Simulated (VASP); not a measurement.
# ZrN (Fm-3m) in VASP: elastic constants with PBEsol

Aim: the elastic constants of ZrN with PBEsol.

Everything below comes from runs of VASP 6.6.1. Logs are shortened: lines on timing, memory, paths and dates and some standing lists are left out, and cuts for length are marked.

## 1. The cell of the first run

Symmetry: Fm-3m, No. 225, cubic system. The conventional cell has a = 4.501 Å, b = 4.501 Å, c = 4.501 Å, α = 90.00°, β = 90.00°, γ = 90.00°. Within 3.0 Å of Zr (site symmetry m-3m) lie 6 N at 2.25 Å. Within 3.0 Å of N (site symmetry m-3m) lie 6 Zr at 2.25 Å.

## 2. Elastic constants, PBEsol

INCAR reads:

```
  ALGO = Normal
  EDIFF = 1E-8
  ENCUT = 600
  GGA = PS
  GGA_COMPAT = F
  IBRION = 6
  ISIF = 3
  ISMEAR = -1
  LASPH = T
  LCHARG = F
  LREAL = F
  LWAVE = F
  NELM = 120
  NFREE = 2
  NSW = 1
  POTIM = 0.015
  PREC = Accurate
  SIGMA = 0.1
```

KPOINTS reads:

```
k-points
0
Gamma
  18 18 18
```

POSCAR reads:

```
ZrN
1.0
    0.0000000000      2.2502540103      2.2502540103
    2.2502540103      0.0000000000      2.2502540103
    2.2502540103      2.2502540103      0.0000000000
Zr N
1 1
Direct
    0.5000000000      0.5000000000      0.5000000000
    0.0000000000      0.0000000000      0.0000000000
```

Potentials or basis: VASP PAW PBE potentials, release 64 (Zr_sv, N).

Launch:

```
> cat potpaw_PBE.64/Zr_sv/POTCAR potpaw_PBE.64/N/POTCAR > POTCAR
> mpirun -np 1 vasp_std > vasp.out
```

OUTCAR:

```text
EDIFF = 1E-8
   ENCUT = 600
   GGA = PS
   IBRION = 6
   ISIF = 3
   ISMEAR = -1
   LASPH = T
   LREAL = F
   NELM = 120
   NFREE = 2
   NSW = 1
   POTIM = 0.015
   PREC = Accurate

 ion  position               nearest neighbor table
   1  0.500  0.500  0.500-   2 2.25   2 2.25   2 2.25   2 2.25   2 2.25   2 2.25
   2  0.000  0.000  0.000-   1 2.25   1 2.25   1 2.25   1 2.25   1 2.25   1 2.25

  LATTYP: Found a face centered cubic cell.
 ALAT       =     4.5005080206

  Lattice vectors:

 A1 = (   0.0000000000,   2.2502540103,   2.2502540103)
 A2 = (   2.2502540103,   0.0000000000,   2.2502540103)
 A3 = (   2.2502540103,   2.2502540103,   0.0000000000)

Analysis of symmetry for initial positions (statically):
=====================================================================
 Subroutine PRICEL returns:
 Original cell was already a primitive cell.

 Routine SETGRP: Setting up the symmetry group for a
 face centered cubic supercell.

 Subroutine GETGRP returns: Found 48 space group operations
 (whereof 48 operations were pure point group operations)
 out of a pool of 48 trial point group operations.

The static configuration has the point symmetry O_h .

Analysis of symmetry for dynamics (positions and initial velocities):
=====================================================================
 Subroutine PRICEL returns:
 Original cell was already a primitive cell.

 Routine SETGRP: Setting up the symmetry group for a
 face centered cubic supercell.

 Subroutine GETGRP returns: Found 48 space group operations
 (whereof 48 operations were pure point group operations)
 out of a pool of 48 trial point group operations.

The dynamic configuration has the point symmetry O_h .

 Subroutine INISYM returns: Found 48 space group operations
 (whereof 48 operations are pure point group operations),
 and found     1 'primitive' translations

----------------------------------------------------------------------------------------

                                     Primitive cell

  volume of cell :      22.7890

  direct lattice vectors                    reciprocal lattice vectors
     0.000000000  2.250254010  2.250254010    -0.222197138  0.222197138  0.222197138
     2.250254010  0.000000000  2.250254010     0.222197138 -0.222197138  0.222197138
     2.250254010  2.250254010  0.000000000     0.222197138  0.222197138 -0.222197138

  length of vectors
     3.182339740  3.182339740  3.182339740     0.384856732  0.384856732  0.384856732

  position of ions in fractional coordinates (direct lattice)
     0.500000000  0.500000000  0.500000000
     0.000000000  0.000000000  0.000000000

  ion indices of the primitive-cell ions
   primitive index   ion index
                 1           1
                 2           2

----------------------------------------------------------------------------------------

 KPOINTS: k-points

Automatic generation of k-mesh.
 Grid dimensions read from file:
 generate k-points for:   18   18   18

 Generating k-lattice:

  Cartesian coordinates                     Fractional coordinates (reciprocal lattice)
[... 112 lines left out ...]

  FORCE on cell =-STRESS in cart. coord.  units (eV):
  Direction    XX          YY          ZZ          XY          YZ          ZX
  --------------------------------------------------------------------------------------
  -------------------------------------------------------------------------------------
  Total        1.4688602      1.4688602      1.4688602     -0.0000000      0.0000000     -0.0000000
  in kB      103.2681583    103.2681583    103.2681583     -0.0000000      0.0000000     -0.0000000
  external PRESSURE =     103.2681583 kB  Pullay stress =       0.0000000 kB
[... 89 lines left out ...]
  FREE ENERGIE OF THE ION-ELECTRON SYSTEM (eV)
  ---------------------------------------------------
  free  energy   TOTEN  =       -21.5033503583 eV

  energy  without entropy=      -21.4826888082  energy(sigma->0) =      -21.49301958

[... ionic steps 4 to 14 ...]

--------------------------------------- Ionic step       15  -------------------------------------------

 number of electron      17.0000001 magnetization

------------------------ aborting loop because EDIFF is reached ----------------------------------------
[... 67 lines left out ...]
--------------------------------------- Ionic step       17  -------------------------------------------

 number of electron      17.0000000 magnetization

 Free energy of the ion-electron system (eV)
  ---------------------------------------------------
  ext. energy  EPLUGINS =         0.00000000
  ---------------------------------------------------
  free energy    TOTEN  =       -21.53544401 eV

  energy without entropy =      -21.51427727  energy(sigma->0) =      -21.52486064

 E-fermi :  12.5439     XC(G=0): -12.9736

 val. band max:       12.5226829073   @ k =   0.3889   0.1667  -0.3889
 cond. band min:      12.5929839640   @ k =  -0.1111   0.1111   0.0000
 fundamental gap:      0.0703010567
 Fermi energy:        12.5439021034

 k-point     1 :       0.0000    0.0000    0.0000
  band No.  band energies     occupation
      1     -36.7500      2.00000
      2     -14.3359      2.00000
      3     -14.3354      2.00000
      4     -14.3354      2.00000
      5      -3.8872      2.00000
      6       9.8382      2.00000
      7       9.8382      2.00000
      8       9.8389      2.00000
      9      12.1056      1.97532
     10      12.1103      1.97416
     11      12.1103      1.97416
     12      14.2518      0.00000
[... 331 lines left out ...]
 k-point    24 :      -0.2222    0.0556    0.0000
  band No.  band energies     occupation
      1     -36.6603      2.00000
      2     -15.0642      2.00000
      3     -14.4376      2.00000
      4     -14.3701      2.00000
      5      -2.7208      2.00000
      6       6.7796      2.00000
      7       7.6467      2.00000
      8       8.0821      2.00000
      9      13.0212      0.01677
     10      13.3402      0.00070
     11      14.2109      0.00000
     12      16.7277      0.00000

 [... further k-points ...]

------------------------ aborting loop because EDIFF is reached ----------------------------------------

  FORCE on cell =-STRESS in cart. coord.  units (eV):
  Direction    XX          YY          ZZ          XY          YZ          ZX
  --------------------------------------------------------------------------------------
  -------------------------------------------------------------------------------------
  Total        1.4813450      1.4693996      1.4693996      0.0000000      0.0000000      0.0000000
  in kB      104.1458955    103.3060796    103.3060796      0.0000000      0.0000000      0.0000000
  external PRESSURE =     103.5860183 kB  Pullay stress =       0.0000000 kB
[... 17 lines left out ...]
  FREE ENERGIE OF THE ION-ELECTRON SYSTEM (eV)
  ---------------------------------------------------
  free  energy   TOTEN  =       -21.5354440132 eV

  energy  without entropy=      -21.5142772681  energy(sigma->0) =      -21.52486064

 INTERNAL STRAIN TENSORS FROM STRAINED CELLS
 ============================================

 INTERNAL STRAIN TENSOR FOR ION    1 for displacements in x,y,z  (eV/Angst):
          X           Y           Z          XY          YZ          ZX
  --------------------------------------------------------------------------------
  x     0.00000    -0.00000     0.00000     0.00000    -0.00000     0.00000
  y    -0.00000    -0.00000    -0.00000    -0.00000     0.00000     0.00000
  z    -0.00000     0.00000     0.00000    -0.00000     0.00000     0.00000

 INTERNAL STRAIN TENSORS FROM DISPLACED ATOMS
 ============================================

 INTERNAL STRAIN TENSOR FOR ION    1 for displacements in x,y,z  (eV/Angst):
          X           Y           Z          XY          YZ          ZX
  --------------------------------------------------------------------------------
  x     0.00000     0.00000     0.00000     0.00000     0.00000     0.00000
  y     0.00000     0.00000     0.00000     0.00000     0.00000     0.00000
  z     0.00000     0.00000     0.00000     0.00000     0.00000     0.00000

 INTERNAL STRAIN TENSOR FOR ION    2 for displacements in x,y,z  (eV/Angst):
          X           Y           Z          XY          YZ          ZX
  --------------------------------------------------------------------------------
  x     0.00000     0.00000     0.00000     0.00000     0.00000     0.00000
  y     0.00000     0.00000     0.00000     0.00000     0.00000     0.00000
  z     0.00000     0.00000     0.00000     0.00000     0.00000     0.00000

 Eigenvectors and eigenvalues of the dynamical matrix
 ----------------------------------------------------

   1 f  =   16.060289 THz   100.909772 2PiTHz  535.713579 cm-1    66.419989 meV
             X         Y         Z           dx          dy          dz
      2.250254  2.250254  2.250254     0.000000    0.000000   -0.364803
      0.000000  0.000000  0.000000     0.000000   -0.000000    0.931085
[... 21 lines left out ...]
   6 f/i=    0.000548 THz     0.003442 2PiTHz    0.018270 cm-1     0.002265 meV
             X         Y         Z           dx          dy          dz
      2.250254  2.250254  2.250254    -0.077846   -0.914063   -0.159210
      0.000000  0.000000  0.000000    -0.030500   -0.358133   -0.062379

--------------------------------------------------------------------------------------------------------

 ELASTIC MODULI CONTR FROM IONIC RELAXATION (kBar)
 Direction    XX          YY          ZZ          XY          YZ          ZX
 --------------------------------------------------------------------------------
 XX           0.0000      0.0000      0.0000      0.0000      0.0000      0.0000
 YY           0.0000      0.0000      0.0000      0.0000      0.0000      0.0000
 ZZ           0.0000      0.0000      0.0000      0.0000      0.0000      0.0000
 XY           0.0000      0.0000      0.0000      0.0000      0.0000      0.0000
 YZ           0.0000      0.0000      0.0000      0.0000      0.0000      0.0000
 ZX           0.0000      0.0000      0.0000      0.0000      0.0000      0.0000
 --------------------------------------------------------------------------------

 TOTAL ELASTIC MODULI (kBar)
 Direction    XX          YY          ZZ          XY          YZ          ZX
 --------------------------------------------------------------------------------
 XX        6711.9490   1180.2880   1180.2880      0.0000      0.0000      0.0000
 YY        1180.2880   6711.9490   1180.2880      0.0000      0.0000     -0.0000
 ZZ        1180.2880   1180.2880   6711.9490      0.0000      0.0000      0.0000
 XY           0.0000      0.0000      0.0000   1274.4836     -0.0000      0.0000
 YZ           0.0000      0.0000      0.0000     -0.0000   1274.4836      0.0000
 ZX           0.0000     -0.0000      0.0000      0.0000      0.0000   1274.4836
 --------------------------------------------------------------------------------
```

Wall time 29 min (1 thread of Intel Xeon Platinum 8559C (Emerald Rapids), shared host); peak memory 0.98 GiB.

What came out:

| Property | Result |
| --- | --- |
| Elastic constants C11, C12, C44 | 682, 128, 127 GPa |
| Voigt bulk modulus | 313 GPa |
| Highest phonon frequency at Γ | 536 cm⁻¹ |

Phonon frequencies in cm⁻¹ (negative: imaginary):
```csv
q point,frequencies
"(0.000, 0.000, 0.000)",0 0 0 536 536 536
```

Elastic tensor in Voigt notation (GPa, in the Cartesian axes of the cell as first typed):
```
682 128 128   0   0   0
128 682 128   0   0   0
128 128 682   0   0   0
  0   0   0 127   0   0
  0   0   0   0 127   0
  0   0   0   0   0 127
```

Clamped-ion elastic tensor (GPa):
```
682 128 128   0   0   0
128 682 128   0   0   0
128 128 682   0   0   0
  0   0   0 127   0   0
  0   0   0   0 127   0
  0   0   0   0   0 127
```

Pressure term: the cell is under a pressure of 10.3 GPa, the mean of the first three numbers on the first "in kB" line of OUTCAR. With IBRION = 6, VASP's tables follow a convention in which the nine constants of the upper-left block (C11, C12, …, C33) lack the cell's pressure, while stability, moduli and sound speeds follow from the slopes of stress against strain, which include it. So 10.3 GPa was added to those nine, and the others, such as C44, are unchanged. That makes C11 682 GPa in place of 671, and the Voigt bulk modulus 313 GPa in place of 302. The table in the OUTCAR excerpt is as VASP printed it.

Caveat: the cell is under stress, which shifts elastic constants; the PAW data sets were made with another functional, which shifts forces and pressure a little.
